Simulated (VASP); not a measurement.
# F (P6_3/mmc) in VASP: relaxation of cell and atoms with LDA

Aim: the relaxation of cell and atoms of F with LDA.

Program: VASP 6.6.1. These are calculated values, not measurements. Logs are shortened: lines on timing, memory, paths and dates and some standing lists are left out, and cuts for length are marked.

## 1. The cell of the first run

The structure is hexagonal, space group P6_3/mmc (No. 194). Conventional cell: a = 2.362 Å, b = 2.362 Å, c = 2.836 Å, α = 90.00°, β = 90.00°, γ = 120.00°. F (site symmetry -6m2) has 12 F at 1.97 to 2.36 Å within 2.6 Å.

## 2. Relaxation of cell and atoms, LDA, target pressure 43 GPa, at which the enthalpy is minimised

Contents of INCAR:

```
SYSTEM = F
  PREC = Accurate
  ENCUT = 600
  EDIFF = 1E-7
  ISMEAR = -1
  SIGMA = 0.05
  LREAL = .FALSE.
  LASPH = .TRUE.
  NELM = 120
  ALGO = Normal
  ISIF = 3
  LWAVE = .FALSE.
  LCHARG = .FALSE.
  GGA = CA
  IBRION = 2
  NSW = 32
  EDIFFG = -0.005
  PSTRESS = 430.0
  GGA_COMPAT = .FALSE.
  NELMIN = 4
```

Contents of KPOINTS:

```
Automatic mesh
0
G
  18 18 10
  0 0 0
```

Contents of POSCAR:

```
F
1.0
    2.3619718613      0.0000000000      0.0000000000
   -1.1809859306      2.0455276349      0.0000000000
    0.0000000000      0.0000000000      2.8359910574
F
2
Direct
    0.3333333333      0.6666666667      0.2500000000
    0.6666666667      0.3333333333      0.7500000000
```

Potentials or basis: VASP PAW LDA potentials, release 64 (F).

Run with:

```
$ cat potpaw_LDA.64/F/POTCAR > POTCAR
$ mpirun -np 1 vasp_std > vasp.out
```

OUTCAR:

```text
SYSTEM = F
   PREC = Accurate
   ENCUT = 600
   EDIFF = 1E-7
   ISMEAR = -1
   LREAL = .FALSE.
   LASPH = .TRUE.
   NELM = 120
   ISIF = 3
   GGA = CA
   IBRION = 2
   NSW = 32
   EDIFFG = -0.005
   PSTRESS = 430.0
   NELMIN = 4

 ion  position               nearest neighbor table
   1  0.333  0.667  0.250-
   2  0.667  0.333  0.750-

  LATTYP: Found a hexagonal cell.
 ALAT       =     2.3619718613
 C/A-ratio  =     1.2006879099

  Lattice vectors:

 A1 = (   2.3619718613,   0.0000000000,   0.0000000000)
 A2 = (  -1.1809859306,   2.0455276349,   0.0000000000)
 A3 = (   0.0000000000,   0.0000000000,   2.8359910574)

Analysis of symmetry for initial positions (statically):
=====================================================================
 Subroutine PRICEL returns:
 Original cell was already a primitive cell.

 Routine SETGRP: Setting up the symmetry group for a
 hexagonal supercell.

 Subroutine GETGRP returns: Found 24 space group operations
 (whereof 12 operations were pure point group operations)
 out of a pool of 24 trial point group operations.

The static configuration has the point symmetry D_3d.
 The point group associated with its full space group is D_6h.

Analysis of symmetry for dynamics (positions and initial velocities):
=====================================================================
 Subroutine PRICEL returns:
 Original cell was already a primitive cell.

 Routine SETGRP: Setting up the symmetry group for a
 hexagonal supercell.

 Subroutine GETGRP returns: Found 24 space group operations
 (whereof 12 operations were pure point group operations)
 out of a pool of 24 trial point group operations.

The dynamic configuration has the point symmetry D_3d.
 The point group associated with its full space group is D_6h.

 Subroutine INISYM returns: Found 24 space group operations
 (whereof 12 operations are pure point group operations),
 and found     1 'primitive' translations

----------------------------------------------------------------------------------------

                                     Primitive cell

  volume of cell :      13.7020

  direct lattice vectors                    reciprocal lattice vectors
     2.361971861  0.000000000  0.000000000     0.423375069  0.244435710  0.000000000
    -1.180985931  2.045527635  0.000000000     0.000000000  0.488871420  0.000000000
     0.000000000  0.000000000  2.835991057     0.000000000  0.000000000  0.352610421

  length of vectors
     2.361971861  2.361971861  2.835991057     0.488871420  0.488871420  0.352610421

  position of ions in fractional coordinates (direct lattice)
     0.333333333  0.666666667  0.250000000
     0.666666667  0.333333333  0.750000000

  ion indices of the primitive-cell ions
   primitive index   ion index
                 1           1
                 2           2

----------------------------------------------------------------------------------------

 KPOINTS: Automatic mesh

Automatic generation of k-mesh.
 Grid dimensions read from file:
 generate k-points for:   18   18   10

 Generating k-lattice:

  Cartesian coordinates                     Fractional coordinates (reciprocal lattice)
     0.023520837  0.013579762  0.000000000     0.055555556  0.000000000  0.000000000
     0.000000000  0.027159523  0.000000000     0.000000000  0.055555556  0.000000000
     0.000000000  0.000000000  0.035261042     0.000000000  0.000000000  0.100000000

  Length of vectors
     0.027159523  0.027159523  0.035261042

  Shift w.r.t. Gamma in fractional coordinates (k-lattice)
     0.000000000  0.000000000  0.000000000

 Subroutine IBZKPT returns following result:
 ===========================================

 Found    222 irreducible k-points:

 Following reciprocal coordinates:
            Coordinates               Weight
  0.000000  0.000000  0.000000      1.000000
  0.055556  0.000000  0.000000      6.000000
  0.111111  0.000000  0.000000      6.000000
  0.166667  0.000000  0.000000      6.000000
  0.222222  0.000000  0.000000      6.000000
  0.277778  0.000000  0.000000      6.000000
[... 16 lines left out ...]
  0.333333  0.111111  0.000000     12.000000
  0.388889  0.111111  0.000000     12.000000
 [... further k-points ...]
   k-points           NKPTS =    222   k-points in BZ     NKDIM =    222   number of bands    NBANDS=     11
   number of dos      NEDOS =    301   number of ions     NIONS =      2
   total plane-waves  NPLWV =   9600
   dimension x,y,z NGX =    20 NGY =   20 NGZ =   24
   dimension x,y,z NGXF=    40 NGYF=   40 NGZF=   48
   ions per type =               2
   NGX,Y,Z   is equivalent  to a cutoff of  14.08, 14.08, 14.07 a.u.
   NGXF,Y,Z  is equivalent  to a cutoff of  28.15, 28.15, 28.14 a.u.
 SYSTEM =  F
   PREC   = accura    normal or accurate (medium, high low for compatibility)
   ISTART =      0    job   : 0-new  1-cont  2-samecut
   ICHARG =      2    charge: 1-file 2-atom 10-const
   ISPIN  =      1    spin polarized calculation?
   LNONCOLLINEAR =      F non collinear calculations
   LSORBIT =      F    spin-orbit coupling
   LASPH  =      T    aspherical Exc in radial PAW
   ENCUT  =  600.0 eV  44.10 Ry    6.64 a.u.   4.72  4.72  5.66*2*pi/ulx,y,z
   NELM   =    120;   NELMIN=  4; NELMDL= -5     # of ELM steps
   EDIFF  = 0.1E-06   stopping-criterion for ELM
   LREAL  =      F    real-space projection
   EDIFFG = -.5E-02   stopping-criterion for IOM
   NSW    =     32    number of steps for IOM
   IBRION =      2    ionic relax: 0-MD 1-quasi-New 2-CG
   NFREE  =      1    steps in history (QN), initial steepest desc. (CG)
   ISIF   =      3    stress and relaxation
   ISYM   =      2    0-nonsym 1-usesym 2-fastsym
   POTIM  = 0.5000    time-step for ionic-motion
   TEBEG  =    0.0;   TEEND  =   0.0 temperature during run
   PSTRESS=  430.0 pullay stress
   NELECT =      14.0000    total number of electrons
   NUPDOWN=      -1.0000    fix difference up-down
   EMIN   =  10.00;   EMAX   =-10.00  energy-range for DOS
   EFERMI =   0.00;   METHOD = LEGACY
   ISMEAR =    -1;   SIGMA  =   0.05  broadening in eV -4-tet -1-fermi 0-gaus
   EFERMI_NEDOS =   21; number of points for ismear=-14 and -15
   IALGO  =     38    algorithm
   IMIX   =      4    mixing-type and parameters
     AMIX     =   0.40;   BMIX     =  1.00
     AMIX_MAG =   1.60;   BMIX_MAG =  1.00
  volume/ion in A,a.u.               =       6.85        46.23
  Fermi-wavevector in a.u.,A,eV,Ry     =   1.648881  3.115932 36.991617  2.718807
  Thomas-Fermi vector in A             =   2.738095
   LORBIT       =      0    0 simple, 1 ext, 2 COOP (PROOUT), +10 PAW based schemes
   GGA     = CA    functional components
   LHFCALC =     F    Hartree Fock is set to
   AEXX    =    0.0000 exact exchange contribution
   IVDW    =     0    specifies the selected vdW correction
   LEPSILON=     F    determine dielectric tensor
   LRPA    =     F    only Hartree local field effects (RPA)
 conjugate gradient relaxation of ions
 non-spin polarized calculation
  energy-cutoff  :      600.00
  volume of cell :       13.70
 maximum number of plane-waves:       467
 NGX is ok and might be reduce to    20

--------------------------------------- Ionic step        1  -------------------------------------------

 number of electron      14.0000006 magnetization

 Free energy of the ion-electron system (eV)
  ---------------------------------------------------
  ext. energy  EPLUGINS =         0.00000000
  ---------------------------------------------------
  free energy    TOTEN  =        -2.52216416 eV

  energy without entropy =       -2.50129568  energy(sigma->0) =       -2.51172992

------------------------ aborting loop because EDIFF is reached ----------------------------------------

  FORCE on cell =-STRESS in cart. coord.  units (eV):
  Direction    XX          YY          ZZ          XY          YZ          ZX
  --------------------------------------------------------------------------------------
  -------------------------------------------------------------------------------------
  Total        3.6460686      3.6460686      3.6493121      0.0000000      0.0000000      0.0000000
  in kB      426.3345147    426.3345147    426.7137779      0.0000000      0.0000000      0.0000000
  external PRESSURE =      -3.5390642 kB  Pullay stress =     430.0000000 kB

 VOLUME and BASIS-vectors are now :
 -----------------------------------------------------------------------------
  energy-cutoff  :      600.00
  volume of cell :       13.70
      direct lattice vectors                 reciprocal lattice vectors
     2.361971861  0.000000000  0.000000000     0.423375069  0.244435710  0.000000000
    -1.180985931  2.045527635  0.000000000     0.000000000  0.488871420  0.000000000
     0.000000000  0.000000000  2.835991057     0.000000000  0.000000000  0.352610421
[... 46 lines left out ...]
  FREE ENERGIE OF THE ION-ELECTRON SYSTEM (eV)
  ---------------------------------------------------
  free  energy   TOTEN  =        -2.5141218207 eV

  energy  without entropy=       -2.4933165262  energy(sigma->0) =       -2.50371917

  enthalpy is  TOTEN    =         1.1552460811 eV   P V=        3.6693679018

--------------------------------------- Ionic step        3  -------------------------------------------

 number of electron      14.0000006 magnetization

 Free energy of the ion-electron system (eV)
  ---------------------------------------------------
  ext. energy  EPLUGINS =         0.00000000
  ---------------------------------------------------
  free energy    TOTEN  =        -2.51776731 eV

  energy without entropy =       -2.49693351  energy(sigma->0) =       -2.50735041

 E-fermi :   1.0571     XC(G=0): -13.3093

 val. band max:        1.0537870600   @ k =   0.3333   0.1111   0.1000
 cond. band min:       1.0584250442   @ k =   0.2778   0.0000   0.0000
 fundamental gap:      0.0046379843
 Fermi energy:         1.0571491064

 k-point     1 :       0.0000    0.0000    0.0000
  band No.  band energies     occupation
      1     -24.3721      2.00000
      2     -17.8276      2.00000
      3      -5.8003      2.00000
      4      -1.0883      2.00000
      5      -1.0883      2.00000
      6       1.0707      0.86571
      7       1.0707      0.86570
      8       2.2869      0.00000
      9      17.5207      0.00000
     10      21.0652      0.00000
     11      32.2094      0.00000

 k-point     2 :       0.0556    0.0000    0.0000
  band No.  band energies     occupation
      1     -24.3126      2.00000
      2     -17.8377      2.00000
      3      -5.7441      2.00000
      4      -1.2156      2.00000
      5      -1.1560      2.00000
      6       0.9655      1.72422
      7       1.0976      0.61598
      8       2.2341      0.00000
      9      17.6694      0.00000
     10      21.2194      0.00000
     11      31.9038      0.00000
[... 295 lines left out ...]
 k-point    24 :       0.3889    0.1111    0.0000
  band No.  band energies     occupation
      1     -21.3551      2.00000
      2     -19.2023      2.00000
      3      -4.9319      2.00000
      4      -2.9540      2.00000
      5      -2.7232      2.00000
      6      -1.4992      2.00000
      7      -0.4207      2.00000
      8       1.1545      0.24993
      9      20.3042      0.00000
     10      25.4875      0.00000
     11      25.9008      0.00000

 [... further k-points ...]

------------------------ aborting loop because EDIFF is reached ----------------------------------------

  FORCE on cell =-STRESS in cart. coord.  units (eV):
  Direction    XX          YY          ZZ          XY          YZ          ZX
  --------------------------------------------------------------------------------------
  -------------------------------------------------------------------------------------
  Total        3.6688321      3.6688321      3.6810482      0.0000000      0.0000000      0.0000000
  in kB      429.5118973    429.5118973    430.9420367      0.0000000      0.0000000      0.0000000
  external PRESSURE =      -0.0113895 kB  Pullay stress =     430.0000000 kB

 VOLUME and BASIS-vectors are now :
 -----------------------------------------------------------------------------
  energy-cutoff  :      600.00
  volume of cell :       13.69
      direct lattice vectors                 reciprocal lattice vectors
     2.360992483  0.000000000  0.000000000     0.423550692  0.244537106 -0.000000000
    -1.180496242  2.044679469  0.000000000    -0.000000000  0.489074212 -0.000000000
     0.000000000  0.000000000  2.834936802    -0.000000000 -0.000000000  0.352741549

 POSITION                                       TOTAL-FORCE (eV/Angst)
 -----------------------------------------------------------------------------------
     -0.00000      1.36312      0.70873         0.000000     -0.000000     -0.000000
      1.18050      0.68156      2.12620        -0.000000      0.000000      0.000000
 -----------------------------------------------------------------------------------
    total drift:                               -0.000000      0.000000      0.000000

  FREE ENERGIE OF THE ION-ELECTRON SYSTEM (eV)
  ---------------------------------------------------
  free  energy   TOTEN  =        -2.5177673071 eV

  energy  without entropy=       -2.4969335116  energy(sigma->0) =       -2.50735041

  enthalpy is  TOTEN    =         1.1552341066 eV   P V=        3.6730014137

 reached required accuracy - stopping structural energy minimisation
```

Wall time 56 s (1 thread of Intel Xeon (Emerald Rapids), shared host); peak memory 0.14 GiB.

What came out:

| Item | Value |
| --- | --- |
| Free energy | -2.5178 eV |
| Relaxed volume | 6.84 Å³/atom |
| Relaxed cell | a = 2.361 Å, b = 2.361 Å, c = 2.835 Å, α = 90.00°, β = 90.00°, γ = 120.00° |
| Space group after relaxing (to 0.1 Å) | P6_3/mmc (No. 194) |
| Energy change on relaxing (the run minimises the enthalpy) | +2.2 meV/atom |
| Ionic steps | 3 |
| Pressure after relaxing | 43.0 GPa |
| Band gap on the k mesh | zero (bands 7 and 8 overlap by 1.97 eV) |

Step by step:
| step | energy change (eV) | largest force (eV/Å) | pressure (GPa) | volume (Å³) |
| --- | --- | --- | --- | --- |
| 1 | 0.0000 | 0.0000 | 42.65 | 13.70 |
| 2 | 0.0080 | 0.0000 | 43.29 | 13.67 |
| 3 | 0.0044 | 0.0000 | 43.00 | 13.69 |

Final structure:
```
CELL_PARAMETERS angstrom
2.36099 0.00000 0.00000
-1.18050 2.04468 0.00000
0.00000 0.00000 2.83494
ATOMIC_POSITIONS crystal
F 0.33333 0.66667 0.25000
F 0.66667 0.33333 0.75000
```

Levels at points of the mesh, in eV from the Fermi level:
| k point | band 5 | band 6 | band 7 | band 8 | band 9 | band 10 |
| --- | --- | --- | --- | --- | --- | --- |
| (0.00, 0.00, 0.00) | -2.15 | 0.01 | 0.01 | 1.23 | 16.46 | 20.01 |
| (0.50, 0.00, 0.00) | -3.78 | -2.68 | -1.53 | 0.33 | 18.79 | 24.48 |
| (0.00, 0.00, 0.50) | -1.05 | -1.05 | -1.05 | -1.05 | 19.90 | 19.90 |
| (0.50, 0.00, 0.50) | -1.89 | -1.89 | 0.04 | 0.04 | 20.83 | 20.83 |

Caveat: the cell is relaxed towards a set pressure, so the run minimises the enthalpy, not the energy.
